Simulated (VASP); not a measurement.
# MoS2 (C2/m) in VASP: a series of runs

MoS2 is run at these levels: PBE+D3(BJ); tasks: single point.

All numbers are computed with VASP 6.6.1; they aren't measurements. Logs are shortened: lines on timing, memory, paths and dates and some standing lists are left out, and cuts for length are marked.

**1. The cell of the first run**

It takes space group C2/m (No. 12, monoclinic). Conventional cell: a = 5.429 Å, b = 3.134 Å, c = 21.070 Å, α = 90.00°, β = 91.23°, γ = 90.00°. Mo (site symmetry m) has 6 S at 2.42 Å and 6 Mo at 3.13 Å within 3.2 Å. Mo (site symmetry 2/m) has 6 S at 2.42 Å and 6 Mo at 3.13 Å within 3.2 Å. Within 3.3 Å of S (site symmetry m) lie 3 Mo at 2.42 Å and 9 S at 3.13 to 3.29 Å. Within 3.2 Å of S (site symmetry m) lie 3 Mo at 2.42 Å and 6 S at 3.13 Å. S (site symmetry m) has 3 Mo at 2.42 Å and 9 S at 3.13 to 3.29 Å within 3.3 Å.

**2. Single point, PBE+D3(BJ) (the part above a cut slid along it)**

INCAR

```
SYSTEM = MoS2
ALGO = Fast
EDIFF = 1E-6
ENCUT = 520
GGA = PE
ISIF = 2
ISMEAR = 0
IVDW = 12
LASPH = .True.
LCHARG = .False.
LREAL = .False.
LWAVE = .False.
NBANDS = 49
NELM = 100
PREC = Accurate
SIGMA = 0.15
```

KPOINTS

```
k-points
0
Gamma
  14 14 3
  0 0 0
```

POSCAR

```
MoS2
1.0
   -1.5671157456     -2.7143240927      0.0000000000
    1.5671157456     -2.7143240927      0.0000000000
    0.0000000000     -4.9762608366     21.0649660373
Mo S
3 6
Direct
    0.3521412772      0.3521412772      0.7067549704
    0.2037512232      0.2037512232      0.1413623019
    0.2779462502      0.2779462502      0.4240586361
    0.5415425257      0.5415425257      0.5001354265
   -0.3842624473     -0.3842624473      0.7828317607
    0.4673474987      0.4673474987      0.2174390923
    0.9401549477      0.9401549477      0.0652855116
    0.0143499747      0.0143499747      0.3479818458
    0.0885450017      0.0885450017      0.6306781800
```

Potentials or basis: VASP PAW PBE potentials, release 64 (Mo_sv, S).

On the command line:

```console
cat potpaw_PBE.64/Mo_sv/POTCAR potpaw_PBE.64/S/POTCAR > POTCAR
mpirun -np 1 vasp_std > vasp.out
```

OUTCAR:

```text
SYSTEM = MoS2
   EDIFF = 1E-6
   ENCUT = 520
   GGA = PE
   ISIF = 2
   ISMEAR = 0
   IVDW = 12
   LASPH = .True.
   LREAL = .False.
   NELM = 100
   PREC = Accurate
 IVDW          = 12

 ion  position               nearest neighbor table
   1  0.352  0.352  0.707-   5 2.42   5 2.42   5 2.42   9 2.42   9 2.42   9 2.42
   2  0.204  0.204  0.141-   7 2.42   7 2.42   7 2.42   6 2.42   6 2.42   6 2.42
   3  0.278  0.278  0.424-   8 2.42   8 2.42   8 2.42   4 2.42   4 2.42   4 2.42
   4  0.542  0.542  0.500-   3 2.42   3 2.42   3 2.42
   5  0.616  0.616  0.783-   1 2.42   1 2.42   1 2.42
   6  0.467  0.467  0.217-   2 2.42   2 2.42   2 2.42
   7  0.940  0.940  0.065-   2 2.42   2 2.42   2 2.42
   8  0.014  0.014  0.348-   3 2.42   3 2.42   3 2.42
   9  0.089  0.089  0.631-   1 2.42   1 2.42   1 2.42

  LATTYP: Found a base centered monoclinic cell.
 ALAT       =     5.4286481854
 B/A-ratio  =     0.5773502692
 C/A-ratio  =     3.8812283374
 COS(beta)  =    -0.0214708659

  Lattice vectors:

 A1 = (  -1.5671157456,  -2.7143240927,   0.0000000000)
 A2 = (   1.5671157456,  -2.7143240927,   0.0000000000)
 A3 = (   0.0000000000,   0.4523873488,  21.0649660373)

Analysis of symmetry for initial positions (statically):
=====================================================================
 Subroutine PRICEL returns:
 Original cell was already a primitive cell.

 Routine SETGRP: Setting up the symmetry group for a
 base centered monoclinic supercell.

 Subroutine GETGRP returns: Found  4 space group operations
 (whereof  2 operations were pure point group operations)
 out of a pool of  4 trial point group operations.

The static configuration has the point symmetry C_1h.
 The point group associated with its full space group is C_2h.

Analysis of symmetry for dynamics (positions and initial velocities):
=====================================================================
 Subroutine PRICEL returns:
 Original cell was already a primitive cell.

 Routine SETGRP: Setting up the symmetry group for a
 base centered monoclinic supercell.

 Subroutine GETGRP returns: Found  4 space group operations
 (whereof  2 operations were pure point group operations)
 out of a pool of  4 trial point group operations.

The dynamic configuration has the point symmetry C_1h.
 The point group associated with its full space group is C_2h.

 Subroutine INISYM returns: Found  4 space group operations
 (whereof  2 operations are pure point group operations),
 and found     1 'primitive' translations

----------------------------------------------------------------------------------------

                                     Primitive cell

  volume of cell :     179.2064

  direct lattice vectors                    reciprocal lattice vectors
    -1.567115746 -2.714324093  0.000000000    -0.319057480 -0.184207922 -0.043516171
     1.567115746 -2.714324093  0.000000000     0.319057480 -0.184207922 -0.043516171
     0.000000000 -4.976260837 21.064966037     0.000000000  0.000000000  0.047472187

  length of vectors
     3.134231491  3.134231491 21.644767637     0.370976941  0.370976941  0.047472187

  position of ions in fractional coordinates (direct lattice)
     0.352141277  0.352141277  0.706754970
     0.203751223  0.203751223  0.141362302
     0.277946250  0.277946250  0.424058636
     0.541542526  0.541542526  0.500135427
     0.615737553  0.615737553  0.782831761
     0.467347499  0.467347499  0.217439092
     0.940154948  0.940154948  0.065285512
     0.014349975  0.014349975  0.347981846
     0.088545002  0.088545002  0.630678180

  ion indices of the primitive-cell ions
   primitive index   ion index
                 1           1
                 2           2
                 3           3
                 4           4
                 5           5
                 6           6
                 7           7
                 8           8
                 9           9

----------------------------------------------------------------------------------------

 KPOINTS: k-points

Automatic generation of k-mesh.
 Grid dimensions read from file:
 generate k-points for:   14   14    3

 Generating k-lattice:

  Cartesian coordinates                     Fractional coordinates (reciprocal lattice)
    -0.022789820 -0.013157709 -0.003108298     0.071428571 -0.000000000  0.000000000
     0.022789820 -0.013157709 -0.003108298    -0.000000000  0.071428571  0.000000000
     0.000000000  0.000000000  0.015824062     0.000000000  0.000000000  0.333333333

  Length of vectors
     0.026498353  0.026498353  0.015824062

  Shift w.r.t. Gamma in fractional coordinates (k-lattice)
     0.000000000  0.000000000  0.000000000

 Subroutine IBZKPT returns following result:
 ===========================================

 Found    162 irreducible k-points:

 Following reciprocal coordinates:
            Coordinates               Weight
  0.000000  0.000000  0.000000      1.000000
  0.071429  0.000000 -0.000000      4.000000
  0.142857 -0.000000 -0.000000      4.000000
  0.214286  0.000000 -0.000000      4.000000
  0.285714  0.000000 -0.000000      4.000000
  0.357143  0.000000  0.000000      4.000000
[... 16 lines left out ...]
  0.214286  0.142857 -0.000000      4.000000
  0.285714  0.142857 -0.000000      4.000000
 [... further k-points ...]
   k-points           NKPTS =    162   k-points in BZ     NKDIM =    162   number of bands    NBANDS=     49
   number of dos      NEDOS =    301   number of ions     NIONS =      9
   total plane-waves  NPLWV =  93312
   dimension x,y,z NGX =    24 NGY =   24 NGZ =  162
   dimension x,y,z NGXF=    48 NGYF=   48 NGZF=  324
   ions per type =               3   6
   NGX,Y,Z   is equivalent  to a cutoff of  12.73, 12.73, 12.44 a.u.
   NGXF,Y,Z  is equivalent  to a cutoff of  25.46, 25.46, 24.89 a.u.
 SYSTEM =  MoS2
   PREC   = accura    normal or accurate (medium, high low for compatibility)
   ISTART =      0    job   : 0-new  1-cont  2-samecut
   ICHARG =      2    charge: 1-file 2-atom 10-const
   ISPIN  =      1    spin polarized calculation?
   LNONCOLLINEAR =      F non collinear calculations
   LSORBIT =      F    spin-orbit coupling
   LASPH  =      T    aspherical Exc in radial PAW
   ENCUT  =  520.0 eV  38.22 Ry    6.18 a.u.   5.83  5.83 40.24*2*pi/ulx,y,z
   NELM   =    100;   NELMIN=  2; NELMDL= -5     # of ELM steps
   EDIFF  = 0.1E-05   stopping-criterion for ELM
   LREAL  =      F    real-space projection
   EDIFFG = 0.1E-04   stopping-criterion for IOM
   NSW    =      0    number of steps for IOM
   IBRION =     -1    ionic relax: 0-MD 1-quasi-New 2-CG
   NFREE  =      0    steps in history (QN), initial steepest desc. (CG)
   ISIF   =      2    stress and relaxation
   ISYM   =      2    0-nonsym 1-usesym 2-fastsym
   POTIM  = 0.5000    time-step for ionic-motion
   TEBEG  =    0.0;   TEEND  =   0.0 temperature during run
   PSTRESS=    0.0 pullay stress
   NELECT =      78.0000    total number of electrons
   NUPDOWN=      -1.0000    fix difference up-down
   EMIN   =  10.00;   EMAX   =-10.00  energy-range for DOS
   EFERMI =   0.00;   METHOD = LEGACY
   ISMEAR =     0;   SIGMA  =   0.15  broadening in eV -4-tet -1-fermi 0-gaus
   EFERMI_NEDOS =   21; number of points for ismear=-14 and -15
   IALGO  =     68    algorithm
   IMIX   =      4    mixing-type and parameters
     AMIX     =   0.40;   BMIX     =  1.00
     AMIX_MAG =   1.60;   BMIX_MAG =  1.00
  volume/ion in A,a.u.               =      19.91       134.37
  Fermi-wavevector in a.u.,A,eV,Ry     =   1.240667  2.344520 20.942826  1.539254
  Thomas-Fermi vector in A             =   2.375098
   LORBIT       =      0    0 simple, 1 ext, 2 COOP (PROOUT), +10 PAW based schemes
   GGA     = PE    functional components
   LHFCALC =     F    Hartree Fock is set to
   AEXX    =    0.0000 exact exchange contribution
   IVDW    =    12    specifies the selected vdW correction
   LEPSILON=     F    determine dielectric tensor
   LRPA    =     F    only Hartree local field effects (RPA)
 non-spin polarized calculation
 RMM-DIIS sequential band-by-band and
 Gauss-broadening in eV      SIGMA  =   0.15
  energy-cutoff  :      520.00
  volume of cell :      179.21
 maximum number of plane-waves:      4859
   NGX = 11   NGY = 11   NGZ = 81

 number of electron      78.0000000 magnetization

 Free energy of the ion-electron system (eV)
  ---------------------------------------------------
  ext. energy  EPLUGINS =         0.00000000
  ---------------------------------------------------
  free energy    TOTEN  =       -62.92103314 eV

  energy without entropy =      -62.89335711  energy(sigma->0) =      -62.90719512

 E-fermi :   6.3492     XC(G=0):  -9.8970

 val. band max:        6.3165328353   @ k =  -0.3571   0.2857   0.3333
 cond. band min:       6.3536973879   @ k =   0.2857   0.1429  -0.0000
 fundamental gap:      0.0371645526
 Fermi energy:         6.3491850425

 k-point     1 :       0.0000    0.0000    0.0000
  band No.  band energies     occupation
      1     -55.3742      2.00000
      2     -55.3742      2.00000
      3     -55.3259      2.00000
      4     -29.4625      2.00000
      5     -29.4625      2.00000
      6     -29.4222      2.00000
[... 41 lines left out ...]
     48       9.6307      0.00000
     49       9.6946      0.00000

 k-point     2 :       0.0714    0.0000   -0.0000
  band No.  band energies     occupation
      1     -55.3720      2.00000
      2     -55.3719      2.00000
      3     -55.3237      2.00000
      4     -29.4583      2.00000
      5     -29.4582      2.00000
      6     -29.4179      2.00000
[... 41 lines left out ...]
     48       9.4939      0.00000
     49       9.5877      0.00000

 k-point     3 :       0.1429   -0.0000   -0.0000
  band No.  band energies     occupation
      1     -55.3657      2.00000
      2     -55.3656      2.00000
      3     -55.3174      2.00000
      4     -29.4464      2.00000
      5     -29.4464      2.00000
      6     -29.4060      2.00000
[... 1081 lines left out ...]
     48       9.1192      0.00000
     49       9.4088      0.00000

 k-point    24 :       0.2857    0.1429   -0.0000
  band No.  band energies     occupation
      1     -55.3518      2.00000
      2     -55.3518      2.00000
      3     -55.3035      2.00000
      4     -29.5185      2.00000
      5     -29.5185      2.00000
      6     -29.4677      2.00000
[... 41 lines left out ...]
     48       9.1127      0.00000
     49       9.4432      0.00000

 [... further k-points ...]

------------------------ aborting loop because EDIFF is reached ----------------------------------------

 Edisp (eV)   -3.70200

 E8    (eV) :    -1.5133

  FORCE on cell =-STRESS in cart. coord.  units (eV):
  Direction    XX          YY          ZZ          XY          YZ          ZX
  --------------------------------------------------------------------------------------
  -------------------------------------------------------------------------------------
  Total       0.04594     0.04627    -0.02363     0.00000     0.00014     0.00000
  in kB       0.41069     0.41363    -0.21126     0.00000     0.00121     0.00000
  external pressure =        0.20 kB  Pullay stress =        0.00 kB

 VOLUME and BASIS-vectors are now :
 -----------------------------------------------------------------------------
  energy-cutoff  :      520.00
  volume of cell :      179.21
      direct lattice vectors                 reciprocal lattice vectors
    -1.567115746 -2.714324093  0.000000000    -0.319057480 -0.184207922 -0.043516171
     1.567115746 -2.714324093  0.000000000     0.319057480 -0.184207922 -0.043516171
     0.000000000 -4.976260837 21.064966037     0.000000000  0.000000000  0.047472187

 POSITION                                       TOTAL-FORCE (eV/Angst)
 -----------------------------------------------------------------------------------
      0.00000     -5.42865     14.88777         0.000000      0.000100     -0.016116
      0.00000     -1.80955      2.97779         0.000000     -0.000100      0.016116
      0.00000     -3.61910      8.93278         0.000000      0.000000      0.000000
      0.00000     -5.42865     10.53534         0.000000     -0.000060     -0.003672
      0.00000     -7.23820     16.49032         0.000000     -0.000013      0.070552
      0.00000     -3.61910      4.58035         0.000000     -0.000042      0.022901
      0.00000     -5.42865      1.37524         0.000000      0.000013     -0.070552
      0.00000     -1.80955      7.33023         0.000000      0.000060      0.003672
      0.00000     -3.61910     13.28521         0.000000      0.000042     -0.022901
 -----------------------------------------------------------------------------------
    total drift:                                0.000000     -0.000011     -0.000005

  FREE ENERGIE OF THE ION-ELECTRON SYSTEM (eV)
  ---------------------------------------------------
  free  energy   TOTEN  =       -66.6230334566 eV

  energy  without entropy=      -66.5953574240  energy(sigma->0) =      -66.60919544
```

It took 42 min on 1 thread of Oxide Virtual Turin-like, shared host; peak memory 1 GiB.

Results:

```
Free energy                : -66.6230 eV
Pressure                   : 0.0 GPa
Largest force              : 0.071 eV/Å
Band gap on the k mesh     : zero (bands 39 and 40 overlap by 0.46 eV)
Dispersion energy per atom : -0.411 eV
```

Forces on the atoms (eV/Å):
```
Mo   0.000  0.000 -0.016
Mo   0.000  0.000  0.016
Mo   0.000  0.000  0.000
S    0.000  0.000 -0.004
S    0.000  0.000  0.071
S    0.000  0.000  0.023
S    0.000  0.000 -0.071
S    0.000  0.000  0.004
S    0.000  0.000 -0.023
```

Caveat: the cell differs from its parent crystal (the part above a cut slid along it).

**3. Single point, PBE+D3(BJ) (the part above a cut slid along it)**

INCAR

```
SYSTEM = MoS2
PREC = Accurate
ENCUT = 520
EDIFF = 1E-7
ISMEAR = 0
SIGMA = 0.15
LREAL = .False.
LASPH = .True.
NELM = 100
ALGO = Fast
ISIF = 2
LWAVE = .False.
LCHARG = .True.
GGA = PE
IVDW = 12
LELF = .True.
LVHAR = .True.
NBANDS = 49
```

KPOINTS

```
Automatic mesh
0
Gamma
  14 14 3
  0 0 0
```

POSCAR

```
MoS2
1.0
   -1.5671157456     -2.7143240927      0.0000000000
    1.5671157456     -2.7143240927      0.0000000000
    0.0000000000     -3.1667114415     18.5649660373
Mo S
3 6
Direct
    0.5322085610      0.5322085610      0.8019281811
    0.2397675610      0.2397675610      0.1603984668
    0.3859880610      0.3859880610      0.4811633240
    0.6689672083      0.6689672083      0.5674847857
   -0.1848122917     -0.1848122917      0.8882496429
    0.5227467083      0.5227467083      0.2467199285
    0.9567884137      0.9567884137      0.0740770051
    0.1030089137      0.1030089137      0.3948418623
    0.2492294137      0.2492294137      0.7156067194
```

Potentials or basis: VASP PAW PBE potentials, release 64 (Mo_sv, S).

On the command line:

```console
cat potpaw_PBE.64/Mo_sv/POTCAR potpaw_PBE.64/S/POTCAR > POTCAR
mpirun -np 1 vasp_std > vasp.out
```

OUTCAR:

```text
SYSTEM = MoS2
   PREC = Accurate
   ENCUT = 520
   EDIFF = 1E-7
   ISMEAR = 0
   LREAL = .False.
   LASPH = .True.
   NELM = 100
   ISIF = 2
   GGA = PE
   IVDW = 12
 IVDW          = 12

 ion  position               nearest neighbor table
   1  0.532  0.532  0.802-   9 2.42   9 2.42   9 2.42   5 2.42   5 2.42   5 2.42
   2  0.240  0.240  0.160-   7 2.42   6 2.42   7 2.42   7 2.42   6 2.42   6 2.42
   3  0.386  0.386  0.481-   8 2.42   4 2.42   4 2.42   4 2.42   8 2.42   8 2.42
   4  0.669  0.669  0.567-   3 2.42   3 2.42   3 2.42
   5  0.815  0.815  0.888-   1 2.42   1 2.42   1 2.42
[... 1475 lines left out ...]
  Total      -0.06354    -0.00406    -0.53853     0.00000    -0.06344     0.00000
  in kB      -0.64458    -0.04117    -5.46307     0.00000    -0.64351     0.00000
  external pressure =       -2.05 kB  Pullay stress =        0.00 kB

 VOLUME and BASIS-vectors are now :
 -----------------------------------------------------------------------------
  energy-cutoff  :      520.00
  volume of cell :      157.94
      direct lattice vectors                 reciprocal lattice vectors
    -1.567115746 -2.714324093  0.000000000    -0.319057480 -0.184207922 -0.031421190
     1.567115746 -2.714324093  0.000000000     0.319057480 -0.184207922 -0.031421190
     0.000000000 -3.166711441 18.564966037     0.000000000  0.000000000  0.053864898

 POSITION                                       TOTAL-FORCE (eV/Angst)
 -----------------------------------------------------------------------------------
      0.00000     -5.42865     14.88777         0.000000      0.005754      0.048009
      0.00000     -1.80955      2.97779         0.000000     -0.005754     -0.048009
      0.00000     -3.61910      8.93278         0.000000     -0.000000      0.000000
      0.00000     -5.42865     10.53534         0.000000      0.000186     -0.006124
      0.00000     -7.23820     16.49032         0.000000      0.008199      0.094163
      0.00000     -3.61910      4.58035         0.000000      0.000321      0.017307
      0.00000     -5.42865      1.37524         0.000000     -0.008199     -0.094163
      0.00000     -1.80955      7.33023         0.000000     -0.000186      0.006124
      0.00000     -3.61910     13.28521         0.000000     -0.000321     -0.017307
 -----------------------------------------------------------------------------------
    total drift:                               -0.000000      0.000006      0.000042

  FREE ENERGIE OF THE ION-ELECTRON SYSTEM (eV)
  ---------------------------------------------------
  free  energy   TOTEN  =       -66.8181887684 eV

  energy  without entropy=      -66.7894328520  energy(sigma->0) =      -66.80381081
```

stdout:

```text
POSCAR found type information on POSCAR MoS
 POSCAR found :  2 types and       9 ions
 scaLAPACK will be used
 LDA part: xc-table for (Slater+PW92), standard interpolation
 POSCAR, INCAR and KPOINTS ok, starting setup
 FFT: planning ... GRIDC
 FFT: planning ... GRID_SOFT
 FFT: planning ... GRID
 WAVECAR not read
 entering main loop
```

Wall time 31 min (1 thread of Oxide Virtual Turin-like, shared host); peak memory 0.89 GiB.

Results:

```yaml
Free_energy: -66.8182 eV
Pressure: -0.2 GPa
Largest_force: 0.095 eV/Å
Band_gap_on_the_k_mesh: zero (bands 39 and 40 overlap by 0.45 eV)
Dispersion_energy_per_atom: -0.434 eV
```

Forces in eV/Å, atoms in the order of the input:
```
Mo   0.000  0.006  0.048
Mo   0.000 -0.006 -0.048
Mo   0.000  0.000  0.000
S    0.000  0.000 -0.006
S    0.000  0.008  0.094
S    0.000  0.000  0.017
S    0.000 -0.008 -0.094
S    0.000  0.000  0.006
S    0.000  0.000 -0.017
```

Stress tensor (GPa, compression positive):
```
-0.06  0.00  0.00
 0.00  0.00 -0.06
 0.00 -0.06 -0.55
```

Levels at points of the mesh, in eV from the Fermi level:
```
           k point  band 36  band 37  band 38  band 39  band 40  band 41  band 42  band 43
(0.00, 0.00, 0.00)    -0.78    -0.78    -0.51    -0.26    -0.11    -0.11    -0.06    -0.05
(0.50, 0.00, 0.00)    -2.02    -1.63    -1.47    -1.34     1.34     1.34     1.38     1.82
(0.50, 0.50, 0.00)    -2.04    -1.64    -1.46    -1.34     1.34     1.34     1.38     1.85
```

Caveat: the cell differs from its parent crystal (the part above a cut slid along it).

(Continued in part 2 of 2.)

The gap in the log of VASP goes by the Fermi energy; the results here count the filled bands.